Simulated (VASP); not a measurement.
PtS2: single point with LDA

PtS2, a sheet with vacuum:

```
CELL_PARAMETERS angstrom
3.54300 0.00000 0.00000
-1.77150 3.06833 0.00000
0.00000 0.00000 25.50000
ATOMIC_POSITIONS crystal
S 0.66667 0.33333 0.35294
S 0.33333 0.66667 0.44941
S 0.66667 0.33333 0.55059
S 0.33333 0.66667 0.64706
Pt 0.00000 0.00000 0.40118
Pt 0.00000 0.00000 0.59882
```

```json
{
 "Program": "VASP 6.6.1",
 "Task": "single point",
 "Functional": "LDA",
 "Potentials or basis": "VASP PAW LDA potentials, release 64 (S, Pt)",
 "Cutoff": "520 eV",
 "k mesh": "12 × 12 × 1",
 "Occupations": "gaussian, width 0.01 eV",
 "Spin": "no spin polarisation"
}
```

```json
{
 "Largest force": "0.423 eV/Å",
 "Band gap on the k mesh": "0.85 eV (least direct gap 1.33 eV)"
}
```

Forces on the atoms (eV/Å):
```
S    0.000  0.000  0.378
S    0.000  0.000 -0.423
S    0.000  0.000  0.423
S    0.000  0.000 -0.378
Pt   0.000  0.000  0.178
Pt   0.000  0.000 -0.178
```

Levels at points of the mesh, in eV from the valence-band top:
| k point | band 19 | band 20 | band 21 | band 22 | band 23 | band 24 | band 25 | band 26 |
| --- | --- | --- | --- | --- | --- | --- | --- | --- |
| (0.00, 0.00, 0.00) | -1.08 | -0.93 | -0.93 | -0.36 | 2.34 | 2.34 | 2.65 | 2.65 |
| (0.50, 0.00, 0.00) | -2.65 | -2.42 | -2.34 | -1.64 | 1.85 | 2.01 | 2.28 | 2.50 |

Run time: 4.3 min on 1 thread of Intel(R) Xeon(R) Platinum 8259CL CPU @ 2.50GHz (Skylake/Cascade Lake), with other jobs on the host, peak memory 0.37 GiB.

Caveat: spin-orbit coupling is left out, which moves the levels of the heavy elements.
